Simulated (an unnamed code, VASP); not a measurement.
# Two plane-wave programs on GdB

```
CELL_PARAMETERS angstrom
3.24529 0.00000 0.00000
0.00000 3.24529 0.00000
0.00000 0.00000 3.24529
ATOMIC_POSITIONS crystal
Gd 0.00000 0.00000 0.00000
B 0.50000 0.50000 0.50000
```

Change from the starting cell: species swapped into the ErIn type (Pm-3m, No. 221).

Alike in both runs: functional PBE; k mesh 6 × 6 × 6; occupations gaussian, width 0.1 eV; collinear spin.

The unnamed code relaxed the structure, and its values are those at the end. VASP's run is a single point on that final structure, the one shown.

|  | VASP | unnamed code |
| --- | --- | --- |
| version | VASP 6.6.1 | unnamed code |
| potentials or method | VASP PAW PBE potentials, release 64 (Gd, B) | scalar-relativistic, plane waves, PAW |
| plane-wave cutoff (eV) | 520 | 420 |
| valence electrons in the cell | 21 | 21 |

```csv
,VASP,unnamed code,unnamed code less VASP
gap on the k mesh at the Fermi level (eV),none,none,-
pressure (GPa),0.0,0.0,-0.02
net moment per atom (μB),3.47,3.47,+0.001
size of the moment on the site where the two differ most (μB),6.79,6.92,+0.128
```

Site moments also hang on the region over which each program counts them. A gap of «none» marks a metal or a gap that the smearing closes.

Neither program's run includes spin-orbit coupling.

Cost of the runs:

|  | unnamed code | VASP |
| --- | --- | --- |
| wall time | 22 s | not given |
| run on | 1 thread | 1 core |
| processor | Intel Xeon at 2.5 GHz (Skylake/Cascade Lake) | Intel Xeon Platinum 8488C (Sapphire Rapids) |
| launch command | `dft run input.yaml --threads 1 --pin off --max-ram 2560MiB --backend cpu --events-out ev --progress --plain --runs-dir out` | `mpirun -np 1 vasp_std > vasp.out` |

Each run was timed once on a shared host, so it is rough. The unnamed code's time covers its whole relaxation, of 5 steps. The unnamed code was a development build. These times show the scale of the cost.
